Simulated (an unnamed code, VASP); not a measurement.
One calculation of Ru, two programs

The input POSCAR:

```
Ru
1.0
   -1.5362047202      1.5362047202      1.5362047202
    1.5362047202     -1.5362047202      1.5362047202
    1.5362047202      1.5362047202     -1.5362047202
Ru
1
Direct
    0.0000000000      0.0000000000      0.0000000000
```

INCAR.step1

```
SYSTEM = Ru
PREC = Accurate
ENCUT = 620
ISMEAR = -1
SIGMA = 0.1
LREAL = .FALSE.
LASPH = .TRUE.
NELM = 120
NBANDS = 14
GGA = PE
ALGO = Normal
EDIFF = 1E-5
LWAVE = .TRUE.
LCHARG = .FALSE.
GGA_COMPAT = .FALSE.
```

Contents of INCAR.step2:

```
SYSTEM = Ru
PREC = Accurate
ENCUT = 620
EDIFF = 1E-6
ISMEAR = -1
SIGMA = 0.1
LREAL = .FALSE.
LASPH = .TRUE.
NELM = 120
ALGO = Normal
ISIF = 2
LWAVE = .FALSE.
LCHARG = .FALSE.
METAGGA = R2SCAN
LMIXTAU = .TRUE.
NBANDS = 14
ISTART = 1
GGA_COMPAT = .FALSE.
```

File KPOINTS:

```
Automatic mesh
0
G
  16 16 16
  0 0 0
```

Input for the unnamed code:

```yaml
crystal:
  lattice:
    - [-1.5362047202, 1.5362047202, 1.5362047202]
    - [1.5362047202, -1.5362047202, 1.5362047202]
    - [1.5362047202, 1.5362047202, -1.5362047202]
  atoms:
    - { symbol: Ru, position: [0.0, 0.0, 0.0] }
hamiltonian:
  xc: r2scan
  pseudopotentials:
    kind: paw
    paw:
      Ru: "pseudopotentials/Ru.paw"
basis:
  ecutwfc: 500
  fft_grid_basis: typed
kpoints:
  mp_grid: { grid: [16, 16, 16], shift: [0, 0, 0] }
magnetization:
  spin_polarized: false
scf:
  occupations: { method: fermi_dirac, width: 0.1 }
  lower_state_search: "off"
output:
  stress: true
  write_density: true
  write_potential: true
  elf: true
  volumetric_format: npy
```

Alike in both runs: task single point; functional r2SCAN; k mesh 16 × 16 × 16; occupations fermi-dirac, width 0.1 eV; no spin polarisation.

```csv
,VASP,unnamed code
version,VASP 6.6.1,unnamed code
potentials or method,"VASP PAW PBE potentials, release 64 (Ru_sv)","plane waves (500 eV) with PAW, scalar-relativistic"
plane-wave cutoff (eV),620,500
valence electrons in the cell,16,16
```

```tsv
	VASP	unnamed code	unnamed code less VASP
pressure (GPa)	-10.6	-10.6	-0.06
```

VASP's potentials were made for PBE, not for r2SCAN. With one functional, cell and mesh, what is left measures potentials, basis and numerics.

How long it took:

- unnamed code: 6.5 s of wall time on 1 thread of an Intel Xeon Platinum 8259CL (Skylake/Cascade Lake), started by `dft run input.yaml --threads 1 --pin off --max-ram 3584MiB --backend cpu --events-out ev --progress --plain --runs-dir out`.

Each run was timed once on a shared host, so it is rough. A run may also have computed things that aren't shown. The unnamed code was a development build.
